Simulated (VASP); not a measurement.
SiNi3: single point with PBEsol

The system is SiNi3.

```xyz
4
Lattice="3.4612 0.0000 0.0130 0.0000 3.4612 0.0000 0.0130 0.0000 3.4612" Properties=species:S:1:pos:R:3 pbc="T T T"
Si    0.0000    0.0000    0.0000
Ni    0.0065    1.7306    1.7306
Ni    1.7371    0.0000    1.7371
Ni    1.7306    1.7306    0.0065
```

This cell differs from its parent crystal: strain +0.0075 x Voigt [0, 0, 0, 0, 1, 0].

```json
{"Program": "VASP 6.6.1", "Task": "single point", "Functional": "PBEsol", "Potentials or basis": "VASP PAW PBE potentials, release 64 (Si, Ni)", "Cutoff": "520 eV", "k mesh": "14 × 14 × 14", "Occupations": "gaussian, width 0.15 eV", "Spin": "no spin polarisation"}
```

```
Pressure               : 0.3 GPa
Band gap on the k mesh : zero (bands 17 and 18 overlap by 0.25 eV)
```

Stress tensor (GPa, compression positive):
```
 0.29  0.00 -1.10
 0.00  0.27  0.00
-1.10  0.00  0.29
```

Levels at points of the mesh, in eV from the Fermi level:
```
           k point  band 14  band 15  band 16  band 17  band 18  band 19  band 20  band 21
(0.00, 0.00, 0.00)    -0.66    -0.66    -0.32     0.02     0.02     0.02     5.19     6.49
(0.50, 0.00, 0.00)    -1.37    -1.22    -0.59     0.02     3.76     3.76     5.29     5.32
(0.00, 0.50, 0.00)    -1.37    -1.22    -0.59     0.02     3.73     3.79     5.30     5.34
(0.50, 0.50, 0.00)    -1.52    -1.19    -1.09    -1.02     0.68     0.68     5.85     6.51
(0.50, 0.00, 0.50)    -1.50    -1.19    -1.09    -1.02     0.65     0.71     5.85     6.51
(0.50, 0.50, 0.50)    -1.33    -1.33    -0.53    -0.24    -0.23    -0.22     1.39     4.11
```

Wall time 14 min on 1 thread of Intel Xeon 8259CL, on a shared host, peak memory 0.48 GiB.

Caveat: the cell differs from its parent crystal (strain +0.0075 x Voigt [0, 0, 0, 0, 1, 0]); the PAW data sets were made with another functional, which shifts forces and pressure a little. Spin polarisation is off, so any magnetic state and its effect on volume and gap are missing.
